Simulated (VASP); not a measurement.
# TaTe (Pm-3m) in VASP: further runs

TaTe is run at these levels: PBE; tasks: single point.

Program: VASP 6.6.1. These are calculated values, not measurements. Logs are shortened: lines on timing, memory, paths and dates and some standing lists are left out, and cuts for length are marked.

## (1) The cell of the first run

The structure is cubic, space group Pm-3m (No. 221). The conventional cell has a = 3.617 Å, b = 3.617 Å, c = 3.617 Å, α = 90.00°, β = 90.00°, γ = 90.00°. Ta (site symmetry m-3m) has 8 Te at 3.13 Å and 6 Ta at 3.62 Å within 4.1 Å. Te (site symmetry m-3m) has 8 Ta at 3.13 Å and 6 Te at 3.62 Å within 4.1 Å.

## (2) Single point, PBE

Contents of INCAR:

```
PREC     = Accurate       # precision mode
ENCUT    = 500            # plane-wave cutoff, eV
EDIFF    = 1E-6           # SCF threshold, eV
ISMEAR   = 0              # smearing method
SIGMA    = 0.022          # smearing width, eV
LREAL    = False          # projectors in reciprocal space
LASPH    = True           # aspherical terms in the spheres
NELM     = 120            # most SCF steps
ALGO     = Normal         # electronic algorithm
ISIF     = 2              # what is computed and relaxed
LWAVE    = False          # write WAVECAR
LCHARG   = False          # write CHGCAR
GGA      = PE             # functional
NBANDS   = 16             # bands
GGA_COMPAT= False
```

Contents of KPOINTS:

```
Automatic mesh
0
Gamma
  7 7 7
```

Contents of POSCAR:

```
TaTe
1.0
    3.6169455900      0.0000000000      0.0000000000
    0.0000000000      3.6169455900      0.0000000000
    0.0000000000      0.0000000000      3.6169455900
Ta Te
1 1
Direct
    0.0000000000      0.0000000000      0.0000000000
    0.5000000000      0.5000000000      0.5000000000
```

Potentials or basis: VASP PAW PBE potentials, release 64 (Ta_pv, Te).

Command:

```console
> cat potpaw_PBE.64/Ta_pv/POTCAR potpaw_PBE.64/Te/POTCAR > POTCAR
> mpirun -np 1 vasp_std > vasp.out
```

OUTCAR:

```text
PREC = Accurate
   ENCUT = 500
   EDIFF = 1E-6
   ISMEAR = 0
   LREAL = False
   LASPH = True
   NELM = 120
   ISIF = 2
   GGA = PE

 ion  position               nearest neighbor table
   1  0.000  0.000  0.000-   2 3.13   2 3.13   2 3.13   2 3.13   2 3.13   2 3.13   2 3.13   2 3.13

   2  0.500  0.500  0.500-   1 3.13   1 3.13   1 3.13   1 3.13   1 3.13   1 3.13   1 3.13   1 3.13

  LATTYP: Found a simple cubic cell.
 ALAT       =     3.6169455900

  Lattice vectors:

 A1 = (   3.6169455900,   0.0000000000,   0.0000000000)
 A2 = (   0.0000000000,   3.6169455900,   0.0000000000)
 A3 = (   0.0000000000,   0.0000000000,   3.6169455900)

Analysis of symmetry for initial positions (statically):
=====================================================================
 Subroutine PRICEL returns:
 Original cell was already a primitive cell.

 Routine SETGRP: Setting up the symmetry group for a
 simple cubic supercell.

 Subroutine GETGRP returns: Found 48 space group operations
 (whereof 48 operations were pure point group operations)
 out of a pool of 48 trial point group operations.

The static configuration has the point symmetry O_h .

Analysis of symmetry for dynamics (positions and initial velocities):
=====================================================================
 Subroutine PRICEL returns:
 Original cell was already a primitive cell.

 Routine SETGRP: Setting up the symmetry group for a
 simple cubic supercell.

 Subroutine GETGRP returns: Found 48 space group operations
 (whereof 48 operations were pure point group operations)
 out of a pool of 48 trial point group operations.

The dynamic configuration has the point symmetry O_h .

 Subroutine INISYM returns: Found 48 space group operations
 (whereof 48 operations are pure point group operations),
 and found     1 'primitive' translations

----------------------------------------------------------------------------------------

                                     Primitive cell

  volume of cell :      47.3180

  direct lattice vectors                    reciprocal lattice vectors
     3.616945590  0.000000000  0.000000000     0.276476374  0.000000000  0.000000000
     0.000000000  3.616945590  0.000000000     0.000000000  0.276476374  0.000000000
     0.000000000  0.000000000  3.616945590     0.000000000  0.000000000  0.276476374

  length of vectors
     3.616945590  3.616945590  3.616945590     0.276476374  0.276476374  0.276476374

  position of ions in fractional coordinates (direct lattice)
     0.000000000  0.000000000  0.000000000
     0.500000000  0.500000000  0.500000000

  ion indices of the primitive-cell ions
   primitive index   ion index
                 1           1
                 2           2

----------------------------------------------------------------------------------------

 KPOINTS: Automatic mesh

Automatic generation of k-mesh.
 Grid dimensions read from file:
 generate k-points for:    7    7    7

 Generating k-lattice:

  Cartesian coordinates                     Fractional coordinates (reciprocal lattice)
     0.039496625  0.000000000  0.000000000     0.142857143  0.000000000  0.000000000
     0.000000000  0.039496625  0.000000000     0.000000000  0.142857143  0.000000000
     0.000000000  0.000000000  0.039496625     0.000000000  0.000000000  0.142857143

  Length of vectors
     0.039496625  0.039496625  0.039496625

  Shift w.r.t. Gamma in fractional coordinates (k-lattice)
     0.000000000  0.000000000  0.000000000

 Subroutine IBZKPT returns following result:
 ===========================================

 Found     20 irreducible k-points:

 Following reciprocal coordinates:
            Coordinates               Weight
  0.000000  0.000000  0.000000      1.000000
  0.142857  0.000000  0.000000      6.000000
  0.285714  0.000000  0.000000      6.000000
  0.428571  0.000000  0.000000      6.000000
  0.142857  0.142857  0.000000     12.000000
  0.285714  0.142857  0.000000     24.000000
[... 12 lines left out ...]
  0.428571  0.428571  0.285714     24.000000
  0.428571  0.428571  0.428571      8.000000
   k-points           NKPTS =     20   k-points in BZ     NKDIM =     20   number of bands    NBANDS=     16
   number of dos      NEDOS =    301   number of ions     NIONS =      2
   total plane-waves  NPLWV =  21952
   dimension x,y,z NGX =    28 NGY =   28 NGZ =   28
   dimension x,y,z NGXF=    56 NGYF=   56 NGZF=   56
   ions per type =               1   1
   NGX,Y,Z   is equivalent  to a cutoff of  12.87, 12.87, 12.87 a.u.
   NGXF,Y,Z  is equivalent  to a cutoff of  25.74, 25.74, 25.74 a.u.
 SYSTEM =  unknown system
   PREC   = accura    normal or accurate (medium, high low for compatibility)
   ISTART =      0    job   : 0-new  1-cont  2-samecut
   ICHARG =      2    charge: 1-file 2-atom 10-const
   ISPIN  =      1    spin polarized calculation?
   LNONCOLLINEAR =      F non collinear calculations
   LSORBIT =      F    spin-orbit coupling
   LASPH  =      T    aspherical Exc in radial PAW
   ENCUT  =  500.0 eV  36.75 Ry    6.06 a.u.   6.59  6.59  6.59*2*pi/ulx,y,z
   NELM   =    120;   NELMIN=  2; NELMDL= -5     # of ELM steps
   EDIFF  = 0.1E-05   stopping-criterion for ELM
   LREAL  =      F    real-space projection
[... 7 lines left out ...]
   TEBEG  =    0.0;   TEEND  =   0.0 temperature during run
   PSTRESS=    0.0 pullay stress
   NELECT =      17.0000    total number of electrons
   NUPDOWN=      -1.0000    fix difference up-down
   EMIN   =  10.00;   EMAX   =-10.00  energy-range for DOS
   EFERMI =   0.00;   METHOD = LEGACY
   ISMEAR =     0;   SIGMA  =   0.02  broadening in eV -4-tet -1-fermi 0-gaus
   EFERMI_NEDOS =   21; number of points for ismear=-14 and -15
   IALGO  =     38    algorithm
   IMIX   =      4    mixing-type and parameters
     AMIX     =   0.40;   BMIX     =  1.00
     AMIX_MAG =   1.60;   BMIX_MAG =  1.00
  volume/ion in A,a.u.               =      23.66       159.66
  Fermi-wavevector in a.u.,A,eV,Ry     =   1.163811  2.199284 18.428496  1.354456
  Thomas-Fermi vector in A             =   2.300356
   LORBIT       =      0    0 simple, 1 ext, 2 COOP (PROOUT), +10 PAW based schemes
   GGA     = PE    functional components
   LHFCALC =     F    Hartree Fock is set to
   AEXX    =    0.0000 exact exchange contribution
   IVDW    =     0    specifies the selected vdW correction
   LEPSILON=     F    determine dielectric tensor
   LRPA    =     F    only Hartree local field effects (RPA)
 non-spin polarized calculation
 Gauss-broadening in eV      SIGMA  =   0.02
  energy-cutoff  :      500.00
  volume of cell :       47.32
 maximum number of plane-waves:      1225
 NGX is ok and might be reduce to    28
   NGX = 13   NGY = 13   NGZ = 13

 number of electron      17.0000002 magnetization

 Free energy of the ion-electron system (eV)
  ---------------------------------------------------
  ext. energy  EPLUGINS =         0.00000000
  ---------------------------------------------------
  free energy    TOTEN  =       -14.10881386 eV

  energy without entropy =      -14.10765999  energy(sigma->0) =      -14.10823693

 E-fermi :   7.8093     XC(G=0): -11.0942

 val. band max:        7.7630368371   @ k =   0.4286   0.4286   0.1429
 cond. band min:       7.8128311516   @ k =   0.4286   0.4286   0.1429
 fundamental gap:      0.0497943145
 Fermi energy:         7.8093158895

 k-point     1 :       0.0000    0.0000    0.0000
  band No.  band energies     occupation
      1     -27.6094      2.00000
      2     -27.6094      2.00000
      3     -27.6094      2.00000
      4      -5.9795      2.00000
      5       5.5483      2.00000
      6       5.5483      2.00000
[... 8 lines left out ...]
     15      15.4956      0.00000
     16      19.7890      0.00000

 k-point     2 :       0.1429    0.0000    0.0000
  band No.  band energies     occupation
      1     -27.6235      2.00000
      2     -27.6081      2.00000
      3     -27.6081      2.00000
      4      -5.7801      2.00000
      5       3.9403      2.00000
      6       5.6554      2.00000
[... 8 lines left out ...]
     15      16.0843      0.00000
     16      18.5974      0.00000

 k-point     3 :       0.2857    0.0000    0.0000
  band No.  band energies     occupation
      1     -27.6549      2.00000
      2     -27.6052      2.00000
      3     -27.6052      2.00000
      4      -5.2486      2.00000
      5       1.8368      2.00000
      6       5.4825      2.00000
[... 8 lines left out ...]
     15      16.1561      0.00000
     16      16.3082      0.00000

 k-point     4 :       0.4286    0.0000    0.0000
  band No.  band energies     occupation
      1     -27.6800      2.00000
      2     -27.6028      2.00000
      3     -27.6028      2.00000
      4      -4.6762      2.00000
      5       0.4235      2.00000
      6       5.1874      2.00000
[... 8 lines left out ...]
     15      13.8512      0.00000
     16      14.4938      0.00000

 k-point     5 :       0.1429    0.1429    0.0000
  band No.  band energies     occupation
      1     -27.6225      2.00000
      2     -27.6216      2.00000
      3     -27.6068      2.00000
      4      -5.5915      2.00000
      5       3.8119      2.00000
      6       4.2948      2.00000
[... 8 lines left out ...]
     15      15.9283      0.00000
     16      16.6701      0.00000

 k-point     6 :       0.2857    0.1429    0.0000
  band No.  band energies     occupation
      1     -27.6533      2.00000
      2     -27.6189      2.00000
      3     -27.6040      2.00000
      4      -5.0936      2.00000
      5       2.0044      2.00000
      6       4.3864      2.00000
[... 8 lines left out ...]
     15      14.4984      0.00000
     16      16.2077      0.00000

 k-point     7 :       0.4286    0.1429    0.0000
  band No.  band energies     occupation
      1     -27.6782      2.00000
      2     -27.6164      2.00000
      3     -27.6017      2.00000
      4      -4.5691      2.00000
      5       0.6888      2.00000
      6       4.5422      2.00000
[... 8 lines left out ...]
     15      14.0199      0.00000
     16      15.0477      0.00000

 k-point     8 :       0.2857    0.2857    0.0000
  band No.  band energies     occupation
      1     -27.6504      2.00000
      2     -27.6489      2.00000
      3     -27.6014      2.00000
      4      -4.6960      2.00000
      5       2.1417      2.00000
      6       3.1764      2.00000
[... 8 lines left out ...]
     15      16.2534      0.00000
     16      16.3172      0.00000

 k-point     9 :       0.4286    0.2857    0.0000
  band No.  band energies     occupation
      1     -27.6742      2.00000
      2     -27.6467      2.00000
      3     -27.5993      2.00000
      4      -4.3024      2.00000
      5       1.4180      2.00000
      6       3.3525      2.00000
[... 8 lines left out ...]
     15      16.5373      0.00000
     16      16.5597      0.00000
[... 96 lines left out ...]
 k-point    15 :       0.4286    0.2857    0.1429
  band No.  band energies     occupation
      1     -27.6725      2.00000
      2     -27.6453      2.00000
      3     -27.6125      2.00000
      4      -4.1653      2.00000
      5       1.5985      2.00000
      6       3.2835      2.00000
[... 8 lines left out ...]
     15      14.6640      0.00000
     16      16.4684      0.00000

 k-point    16 :       0.4286    0.4286    0.1429
  band No.  band energies     occupation
      1     -27.6695      2.00000
      2     -27.6692      2.00000
      3     -27.6104      2.00000
      4      -3.8921      2.00000
      5       2.2739      2.00000
      6       2.5051      2.00000
[... 8 lines left out ...]
     15      14.8179      0.00000
     16      17.1019      0.00000

 k-point    17 :       0.2857    0.2857    0.2857
  band No.  band energies     occupation
      1     -27.6464      2.00000
      2     -27.6439      2.00000
      3     -27.6439      2.00000
      4      -4.1808      2.00000
      5       3.0543      2.00000
      6       3.0543      2.00000
[... 8 lines left out ...]
     15      14.5246      0.00000
     16      17.5801      0.00000

 k-point    18 :       0.4286    0.2857    0.2857
  band No.  band energies     occupation
      1     -27.6687      2.00000
      2     -27.6429      2.00000
      3     -27.6412      2.00000
      4      -3.8128      2.00000
      5       2.0052      2.00000
      6       2.9732      2.00000
[... 8 lines left out ...]
     15      13.8439      0.00000
     16      17.1526      0.00000

 k-point    19 :       0.4286    0.4286    0.2857
  band No.  band energies     occupation
      1     -27.6657      2.00000
      2     -27.6654      2.00000
      3     -27.6394      2.00000
      4      -3.4648      2.00000
      5       2.2880      2.00000
      6       2.3223      2.00000
[... 8 lines left out ...]
     15      13.4686      0.00000
     16      15.3031      0.00000

 k-point    20 :       0.4286    0.4286    0.4286
  band No.  band energies     occupation
      1     -27.6629      2.00000
      2     -27.6624      2.00000
      3     -27.6624      2.00000
      4      -3.0189      2.00000
      5       2.1812      2.00000
      6       2.1812      2.00000
[... 8 lines left out ...]
     15      12.2113      0.00000
     16      13.1768      0.00000

------------------------ aborting loop because EDIFF is reached ----------------------------------------

  FORCE on cell =-STRESS in cart. coord.  units (eV):
  Direction    XX          YY          ZZ          XY          YZ          ZX
  --------------------------------------------------------------------------------------
  -------------------------------------------------------------------------------------
  Total       -4.8950083     -4.8950083     -4.8950083     -0.0000000      0.0000000     -0.0000000
  in kB     -165.7441053   -165.7441053   -165.7441053     -0.0000000      0.0000000     -0.0000000
  external PRESSURE =    -165.7441053 kB  Pullay stress =       0.0000000 kB

 VOLUME and BASIS-vectors are now :
 -----------------------------------------------------------------------------
  energy-cutoff  :      500.00
  volume of cell :       47.32
      direct lattice vectors                 reciprocal lattice vectors
     3.616945590  0.000000000  0.000000000     0.276476374  0.000000000  0.000000000
     0.000000000  3.616945590  0.000000000     0.000000000  0.276476374  0.000000000
     0.000000000  0.000000000  3.616945590     0.000000000  0.000000000  0.276476374

 POSITION                                       TOTAL-FORCE (eV/Angst)
 -----------------------------------------------------------------------------------
      0.00000      0.00000      0.00000         0.000000      0.000000      0.000000
      1.80847      1.80847      1.80847         0.000000      0.000000      0.000000
 -----------------------------------------------------------------------------------
    total drift:                               -0.000000      0.000000     -0.000000

  FREE ENERGIE OF THE ION-ELECTRON SYSTEM (eV)
  ---------------------------------------------------
  free  energy   TOTEN  =       -14.1088138598 eV

  energy  without entropy=      -14.1076599944  energy(sigma->0) =      -14.10823693
```

Wall time 7.3 s (1 thread of Intel Xeon 8481C, shared host); peak memory 0.16 GiB.

Results:

```yaml
Free_energy: -14.1088 eV
Pressure: -16.6 GPa
Band_gap_on_the_k_mesh: zero (an odd number of electrons rules out a gap without spin polarisation)
```

Caveat: the cell stands under tension; spin-orbit coupling is left out, which moves the levels of the heavy elements; an odd number of electrons without spin polarisation forces a metal; a magnetic or distorted state may lie lower.

## (3) Single point, PBE

Contents of INCAR:

```
SYSTEM = TaTe
ALGO = Normal
EDIFF = 1E-6
ENCUT = 500
GGA = PE
GGA_COMPAT = .FALSE.
ISIF = 2
ISMEAR = 0
LASPH = .TRUE.
LCHARG = .TRUE.
LELF = .TRUE.
LREAL = .FALSE.
LVHAR = .TRUE.
LWAVE = .FALSE.
NBANDS = 16
NELM = 120
PREC = Accurate
SIGMA = 0.011
```

Contents of KPOINTS:

```
k-points
0
G
  7 7 7
  0 0 0
```

POSCAR is that of step 2.

Potentials or basis: VASP PAW PBE potentials, release 64 (Ta_pv, Te).

Command:

```console
> cat potpaw_PBE.64/Ta_pv/POTCAR potpaw_PBE.64/Te/POTCAR > POTCAR
> mpirun -np 1 vasp_std > vasp.out
```

It used 14 s of CPU time on 1 thread of Intel(R) Xeon(R) Processor (Emerald Rapids), on a shared host.

Results (log left out):

- Free energy: -14.1083 eV
- Pressure: -16.6 GPa
- Band gap on the k mesh: zero (an odd number of electrons rules out a gap without spin polarisation)

Levels at points of the mesh, in eV from the Fermi level:
```
           k point  band 4  band 5  band 6  band 7  band 8  band 9  band 10  band 11  band 12  band 13
(0.00, 0.00, 0.00)  -13.79   -2.26   -2.26   -1.60   -1.60   -1.60     0.43     1.01     1.01     1.01
```

Caveat: the cell stands under tension; spin-orbit coupling is left out, which moves the levels of the heavy elements; an odd number of electrons without spin polarisation forces a metal; a magnetic or distorted state may lie lower.

The gap in the log of VASP goes by the Fermi energy; the results here count the filled bands.